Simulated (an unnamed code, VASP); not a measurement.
# One calculation of K, two programs

```
CELL_PARAMETERS angstrom
4.20940 0.00000 0.00000
0.00000 4.20940 0.00000
0.00000 0.00000 4.20940
ATOMIC_POSITIONS crystal
K 0.00000 0.00000 0.00000
```

Alike in both runs: task single point; functional LDA; k mesh 13 × 13 × 13; occupations fermi-dirac, width 0.1 eV; no spin polarisation.

|  | VASP | unnamed code |
| --- | --- | --- |
| version | VASP 6.6.1 | unnamed code |
| potentials or method | VASP PAW LDA potentials, release 64 (K_sv), cutoff 520 eV | plane waves (420 eV) with PAW, scalar-relativistic |
| valence electrons in the cell | 9 | 9 |

```tsv
	VASP	unnamed code	unnamed code less VASP
pressure (GPa)	-0.2	-0.2	+0.01
```

LDA's correlation is that of Perdew and Zunger in VASP and of Perdew and Wang (1992) in the unnamed code.
